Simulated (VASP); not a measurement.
# GaP (Imm2) in VASP: single point with PBE

Aim: the single point of GaP with PBE.

Everything below comes from runs of VASP 6.6.1. Logs are shortened: lines on timing, memory, paths and dates and some standing lists are left out, and cuts for length are marked.

## 1. The cell of the first run

It takes space group Imm2 (No. 44, orthorhombic). Conventional cell: a = 3.854 Å, b = 3.854 Å, c = 5.450 Å, α = 90.00°, β = 90.00°, γ = 90.00°. Within 3.1 Å of Ga (site symmetry mm2) lie 4 P at 2.35 to 2.37 Å. Within 3.1 Å of P (site symmetry mm2) lie 4 Ga at 2.35 to 2.37 Å.

## 2. Single point, PBE

Contents of INCAR:

```
SYSTEM = GaP
ALGO     = Normal         ! electronic algorithm
EDIFF    = 1E-6           ! SCF threshold, eV
ENCUT    = 500            ! plane-wave cutoff, eV
GGA      = PE             ! functional
GGA_COMPAT= .False.      
ISIF     = 2              ! what is computed and relaxed
ISMEAR   = -1             ! smearing method
LASPH    = .True.         ! aspherical terms in the spheres
LCHARG   = .True.         ! write CHGCAR
LELF     = .True.         ! ELF
LREAL    = .False.        ! projectors in reciprocal space
LVHAR    = .True.       
LWAVE    = .False.        ! write WAVECAR
NBANDS   = 16             ! bands
NELM     = 120            ! most SCF steps
PREC     = Accurate       ! precision mode
SIGMA    = 0.02           ! smearing width, eV
```

Contents of KPOINTS:

```
k-points
0
Gamma
  10 10 10
  0 0 0
```

Contents of POSCAR:

```
GaP
1.0
    0.0000000000      2.7252500000      2.7252500000
    2.7252500000      0.0000000000      2.7252500000
    2.7252500000      2.7252500000      0.0000000000
Ga P
1 1
Direct
    0.0000000000      0.0000000000      0.0000000000
    0.7481653059      0.7481653059      0.7518346941
```

Potentials or basis: VASP PAW PBE potentials, release 64 (Ga_d, P).

On the command line:

```console
> cat potpaw_PBE.64/Ga_d/POTCAR potpaw_PBE.64/P/POTCAR > POTCAR
> mpirun -np 1 vasp_std > vasp.out
```

OUTCAR:

```text
SYSTEM = GaP
   EDIFF = 1E-6
   ENCUT = 500
   GGA = PE
   ISIF = 2
   ISMEAR = -1
   LASPH = .True.
   LREAL = .False.
   NELM = 120
   PREC = Accurate

 ion  position               nearest neighbor table
   1  0.000  0.000  0.000-   2 2.35   2 2.35   2 2.37   2 2.37
   2  0.748  0.748  0.752-   1 2.35   1 2.35   1 2.37   1 2.37

  LATTYP: Found a face centered cubic cell.
 ALAT       =     5.4505000000

  Lattice vectors:

 A1 = (   0.0000000000,   2.7252500000,   2.7252500000)
 A2 = (   2.7252500000,   0.0000000000,   2.7252500000)
 A3 = (   2.7252500000,   2.7252500000,   0.0000000000)

Analysis of symmetry for initial positions (statically):
=====================================================================
 Subroutine PRICEL returns:
 Original cell was already a primitive cell.

 Routine SETGRP: Setting up the symmetry group for a
 face centered cubic supercell.

 Subroutine GETGRP returns: Found  4 space group operations
 (whereof  4 operations were pure point group operations)
 out of a pool of 48 trial point group operations.

The static configuration has the point symmetry C_2v.

Analysis of symmetry for dynamics (positions and initial velocities):
=====================================================================
 Subroutine PRICEL returns:
 Original cell was already a primitive cell.

 Routine SETGRP: Setting up the symmetry group for a
 face centered cubic supercell.

 Subroutine GETGRP returns: Found  4 space group operations
 (whereof  4 operations were pure point group operations)
 out of a pool of 48 trial point group operations.

The dynamic configuration has the point symmetry C_2v.

 Subroutine INISYM returns: Found  4 space group operations
 (whereof  4 operations are pure point group operations),
 and found     1 'primitive' translations

----------------------------------------------------------------------------------------

                                     Primitive cell

  volume of cell :      40.4808

  direct lattice vectors                    reciprocal lattice vectors
     0.000000000  2.725250000  2.725250000    -0.183469406  0.183469406  0.183469406
     2.725250000  0.000000000  2.725250000     0.183469406 -0.183469406  0.183469406
     2.725250000  2.725250000  0.000000000     0.183469406  0.183469406 -0.183469406

  length of vectors
     3.854085511  3.854085511  3.854085511     0.317778334  0.317778334  0.317778334

  position of ions in fractional coordinates (direct lattice)
     0.000000000  0.000000000  0.000000000
     0.748165306  0.748165306  0.751834694

  ion indices of the primitive-cell ions
   primitive index   ion index
                 1           1
                 2           2

----------------------------------------------------------------------------------------

 KPOINTS: k-points

Automatic generation of k-mesh.
 Grid dimensions read from file:
 generate k-points for:   10   10   10

 Generating k-lattice:

  Cartesian coordinates                     Fractional coordinates (reciprocal lattice)
    -0.018346941  0.018346941  0.018346941     0.100000000  0.000000000  0.000000000
     0.018346941 -0.018346941  0.018346941     0.000000000  0.100000000  0.000000000
     0.018346941  0.018346941 -0.018346941     0.000000000  0.000000000  0.100000000

  Length of vectors
     0.031777833  0.031777833  0.031777833

  Shift w.r.t. Gamma in fractional coordinates (k-lattice)
     0.000000000  0.000000000  0.000000000

 Subroutine IBZKPT returns following result:
 ===========================================

 Found    171 irreducible k-points:

 Following reciprocal coordinates:
            Coordinates               Weight
  0.000000  0.000000  0.000000      1.000000
  0.100000  0.000000  0.000000      4.000000
  0.000000  0.000000  0.100000      4.000000
  0.200000  0.000000  0.000000      4.000000
  0.000000  0.000000  0.200000      4.000000
  0.300000  0.000000  0.000000      4.000000
[... 16 lines left out ...]
  0.000000  0.400000  0.100000      8.000000
  0.100000  0.000000  0.400000      8.000000
 [... further k-points ...]
   k-points           NKPTS =    171   k-points in BZ     NKDIM =    171   number of bands    NBANDS=     16
   number of dos      NEDOS =    301   number of ions     NIONS =      2
   total plane-waves  NPLWV =  21952
   dimension x,y,z NGX =    28 NGY =   28 NGZ =   28
   dimension x,y,z NGXF=    56 NGYF=   56 NGZF=   56
   ions per type =               1   1
   NGX,Y,Z   is equivalent  to a cutoff of  12.08, 12.08, 12.08 a.u.
   NGXF,Y,Z  is equivalent  to a cutoff of  24.16, 24.16, 24.16 a.u.
 SYSTEM =  GaP
   PREC   = accura    normal or accurate (medium, high low for compatibility)
   ISTART =      0    job   : 0-new  1-cont  2-samecut
   ICHARG =      2    charge: 1-file 2-atom 10-const
   ISPIN  =      1    spin polarized calculation?
   LNONCOLLINEAR =      F non collinear calculations
   LSORBIT =      F    spin-orbit coupling
   LASPH  =      T    aspherical Exc in radial PAW
   ENCUT  =  500.0 eV  36.75 Ry    6.06 a.u.   7.03  7.03  7.03*2*pi/ulx,y,z
   NELM   =    120;   NELMIN=  2; NELMDL= -5     # of ELM steps
   EDIFF  = 0.1E-05   stopping-criterion for ELM
   LREAL  =      F    real-space projection
   EDIFFG = 0.1E-04   stopping-criterion for IOM
   NSW    =      0    number of steps for IOM
   IBRION =     -1    ionic relax: 0-MD 1-quasi-New 2-CG
   NFREE  =      0    steps in history (QN), initial steepest desc. (CG)
   ISIF   =      2    stress and relaxation
   ISYM   =      2    0-nonsym 1-usesym 2-fastsym
   POTIM  = 0.5000    time-step for ionic-motion
   TEBEG  =    0.0;   TEEND  =   0.0 temperature during run
   PSTRESS=    0.0 pullay stress
   NELECT =      18.0000    total number of electrons
   NUPDOWN=      -1.0000    fix difference up-down
   EMIN   =  10.00;   EMAX   =-10.00  energy-range for DOS
   EFERMI =   0.00;   METHOD = LEGACY
   ISMEAR =    -1;   SIGMA  =   0.02  broadening in eV -4-tet -1-fermi 0-gaus
   EFERMI_NEDOS =   21; number of points for ismear=-14 and -15
   IALGO  =     38    algorithm
   IMIX   =      4    mixing-type and parameters
     AMIX     =   0.40;   BMIX     =  1.00
     AMIX_MAG =   1.60;   BMIX_MAG =  1.00
  volume/ion in A,a.u.               =      20.24       136.59
  Fermi-wavevector in a.u.,A,eV,Ry     =   1.249538  2.361284 21.243377  1.561344
  Thomas-Fermi vector in A             =   2.383574
   LORBIT       =      0    0 simple, 1 ext, 2 COOP (PROOUT), +10 PAW based schemes
   GGA     = PE    functional components
   LHFCALC =     F    Hartree Fock is set to
   AEXX    =    0.0000 exact exchange contribution
   IVDW    =     0    specifies the selected vdW correction
   LEPSILON=     F    determine dielectric tensor
   LRPA    =     F    only Hartree local field effects (RPA)
 non-spin polarized calculation
  energy-cutoff  :      500.00
  volume of cell :       40.48
 maximum number of plane-waves:      1056
   NGX = 13   NGY = 13   NGZ = 13

 number of electron      18.0000016 magnetization

 Free energy of the ion-electron system (eV)
  ---------------------------------------------------
  ext. energy  EPLUGINS =         0.00000000
  ---------------------------------------------------
  free energy    TOTEN  =        -9.11751031 eV

  energy without entropy =       -9.11751031  energy(sigma->0) =       -9.11751031

 E-fermi :   5.0529     XC(G=0):  -9.8336

 val. band max:        4.6809213457   @ k =   0.0000   0.0000   0.0000
 cond. band min:       6.2547804200   @ k =   0.4000   0.4000   0.0000
 fundamental gap:      1.5738590743
 Fermi energy:         5.0529334882

 k-point     1 :       0.0000    0.0000    0.0000
  band No.  band energies     occupation
      1      -9.8999      2.00000
      2      -9.8986      2.00000
      3      -9.8972      2.00000
      4      -9.7988      2.00000
      5      -9.7988      2.00000
      6      -7.8405      2.00000
[... 8 lines left out ...]
     15      14.4392      0.00000
     16      14.4393      0.00000

 k-point     2 :       0.1000    0.0000    0.0000
  band No.  band energies     occupation
      1      -9.9085      2.00000
      2      -9.8958      2.00000
      3      -9.8942      2.00000
      4      -9.7989      2.00000
      5      -9.7989      2.00000
      6      -7.7102      2.00000
[... 8 lines left out ...]
     15      13.9684      0.00000
     16      14.0786      0.00000

 k-point     3 :       0.0000    0.0000    0.1000
  band No.  band energies     occupation
      1      -9.9069      2.00000
      2      -9.8968      2.00000
      3      -9.8951      2.00000
      4      -9.7989      2.00000
      5      -9.7989      2.00000
      6      -7.7104      2.00000
[... 8 lines left out ...]
     15      13.9751      0.00000
     16      14.0806      0.00000

 k-point     4 :       0.2000    0.0000    0.0000
  band No.  band energies     occupation
      1      -9.9304      2.00000
      2      -9.8882      2.00000
      3      -9.8867      2.00000
      4      -9.7984      2.00000
      5      -9.7984      2.00000
      6      -7.3325      2.00000
[... 8 lines left out ...]
     15      13.5473      0.00000
     16      14.7597      0.00000

 k-point     5 :       0.0000    0.0000    0.2000
  band No.  band energies     occupation
      1      -9.9292      2.00000
      2      -9.8892      2.00000
      3      -9.8877      2.00000
      4      -9.7984      2.00000
      5      -9.7984      2.00000
      6      -7.3338      2.00000
[... 8 lines left out ...]
     15      13.5627      0.00000
     16      14.7583      0.00000

 k-point     6 :       0.3000    0.0000    0.0000
  band No.  band energies     occupation
      1      -9.9552      2.00000
      2      -9.8802      2.00000
      3      -9.8789      2.00000
      4      -9.7963      2.00000
      5      -9.7962      2.00000
      6      -6.7541      2.00000
[... 8 lines left out ...]
     15      13.9604      0.00000
     16      14.3924      0.00000
[... 267 lines left out ...]
 k-point    21 :       0.1000    0.1000   -0.2000
  band No.  band energies     occupation
      1      -9.9530      2.00000
      2      -9.8790      2.00000
      3      -9.8780      2.00000
      4      -9.8036      2.00000
      5      -9.7924      2.00000
      6      -6.8595      2.00000
[... 8 lines left out ...]
     15      14.6846      0.00000
     16      15.2897      0.00000

 k-point    22 :       0.4000    0.1000    0.0000
  band No.  band energies     occupation
      1      -9.9716      2.00000
      2      -9.8751      2.00000
      3      -9.8701      2.00000
      4      -9.8006      2.00000
      5      -9.7903      2.00000
      6      -6.2149      2.00000
[... 8 lines left out ...]
     15      15.3195      0.00000
     16      15.7026      0.00000

 k-point    23 :       0.0000    0.4000    0.1000
  band No.  band energies     occupation
      1      -9.9719      2.00000
      2      -9.8739      2.00000
      3      -9.8709      2.00000
      4      -9.8005      2.00000
      5      -9.7904      2.00000
      6      -6.2141      2.00000
[... 8 lines left out ...]
     15      15.3230      0.00000
     16      15.6817      0.00000

 k-point    24 :       0.1000    0.0000    0.4000
  band No.  band energies     occupation
      1      -9.9711      2.00000
      2      -9.8757      2.00000
      3      -9.8715      2.00000
      4      -9.8005      2.00000
      5      -9.7903      2.00000
      6      -6.2221      2.00000
[... 8 lines left out ...]
     15      15.3260      0.00000
     16      15.7134      0.00000

 [... further k-points ...]

------------------------ aborting loop because EDIFF is reached ----------------------------------------

  FORCE on cell =-STRESS in cart. coord.  units (eV):
  Direction    XX          YY          ZZ          XY          YZ          ZX
  --------------------------------------------------------------------------------------
  -------------------------------------------------------------------------------------
  Total        0.6117829      0.6117829      0.6106539     -0.0775789      0.0000000      0.0000000
  in kB       24.2135731     24.2135731     24.1688877     -3.0704708      0.0000000      0.0000000
  external PRESSURE =      24.1986780 kB  Pullay stress =       0.0000000 kB

 VOLUME and BASIS-vectors are now :
 -----------------------------------------------------------------------------
  energy-cutoff  :      500.00
  volume of cell :       40.48
      direct lattice vectors                 reciprocal lattice vectors
     0.000000000  2.725250000  2.725250000    -0.183469406  0.183469406  0.183469406
     2.725250000  0.000000000  2.725250000     0.183469406 -0.183469406  0.183469406
     2.725250000  2.725250000  0.000000000     0.183469406  0.183469406 -0.183469406

 POSITION                                       TOTAL-FORCE (eV/Angst)
 -----------------------------------------------------------------------------------
      0.00000      0.00000      0.00000        -0.000000     -0.000000     -0.100159
      4.08788      4.08788      4.07787         0.000000      0.000000      0.100159
 -----------------------------------------------------------------------------------
    total drift:                               -0.000001     -0.000001      0.000029

  FREE ENERGIE OF THE ION-ELECTRON SYSTEM (eV)
  ---------------------------------------------------
  free  energy   TOTEN  =        -9.1175103133 eV

  energy  without entropy=       -9.1175103133  energy(sigma->0) =       -9.11751031
```

Wall time 1.9 min (1 thread of Intel Xeon 8259CL, shared host); peak memory 0.23 GiB.

What came out:

```yaml
Free_energy: -9.1175 eV
Pressure: 2.4 GPa
Largest_force: 0.100 eV/Å
Band_gap_on_the_k_mesh: 1.57 eV, indirect (least direct gap 1.80 eV)
```

Forces on the atoms (eV/Å):
```
Ga   0.000  0.000 -0.100
P    0.000  0.000  0.100
```

Stress tensor (GPa, compression positive):
```
 2.42 -0.31  0.00
-0.31  2.42  0.00
 0.00  0.00  2.42
```

A k mesh can miss the band edges. As with any semilocal functional, this PBE gap is likely too small.
